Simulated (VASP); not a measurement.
Wanted: the native input for a VASP 6.6.1 run.

```
Task                   : electric field gradients
Functional             : PBEsol
Potentials or basis    : VASP PAW PBE potentials, release 64 (Cd, I)
Cutoff                 : 400 eV
k mesh                 : 8 × 8 × 5
Occupations            : fermi-dirac, width 0.03 eV
Spin                   : no spin polarisation
Dipole correction      : no
Further INCAR settings : ALGO = Normal; EDIFF = 1e-08; NBANDS = 20
```

The structure of CdI2 lies in POSCAR:

```
CdI2
1.0
    4.2864392068      0.0000000000      0.0000000000
   -2.1432196034      3.7121652448      0.0000000000
    0.0000000000      0.0000000000      6.8590000000
Cd I
1 2
Direct
    0.0000000000      0.0000000000      0.0000000000
    0.3333333333      0.6666666667      0.2492000000
    0.6666666667      0.3333333333      0.7508000000
```

This cell differs from its parent crystal: equal xx and yy strain of +1 %.

The input as run:

INCAR

```
ALGO = Normal
EDIFF = 1E-8
ENCUT = 400
GGA = PS
GGA_COMPAT = F
ISIF = 2
ISMEAR = -1
LASPH = T
LCHARG = F
LEFG = T
LREAL = F
LWAVE = F
NBANDS = 20
NELM = 120
PREC = Accurate
SIGMA = 0.03
```

KPOINTS

```
k-points
0
Gamma
  8 8 5
```

Potentials or basis: VASP PAW PBE potentials, release 64 (Cd, I).

Command:

```sh
$ cat potpaw_PBE.64/Cd/POTCAR potpaw_PBE.64/I/POTCAR > POTCAR
$ mpirun -np 1 vasp_std > vasp.out
```

It gave:

| Item | Value |
| --- | --- |
| Pressure | -1.1 GPa |
| Largest force | 0.155 eV/Å |
| Band gap on the k mesh | 2.29 eV (least direct gap 2.36 eV) |
| Largest electric field gradient by atom | Cd +3.3; I -65.6 V/Å² |

Caveat: the cell differs from its parent crystal (equal xx and yy strain of +1 %); without QUAD_EFG the Cq values of the log hold for a quadrupole moment of 1 mb, not for the nuclei; the PAW data sets were made with another functional, which shifts forces and pressure a little; spin-orbit coupling is left out, which moves the levels of the heavy elements; this functional lacks dispersion, which binds layers or chains, so the pressure and a relaxed spacing across them are unreliable.

It took 47 s on 1 thread of Intel(R) Xeon(R) Platinum 8488C (Sapphire Rapids), with other jobs on the host, peak memory 0.21 GiB.
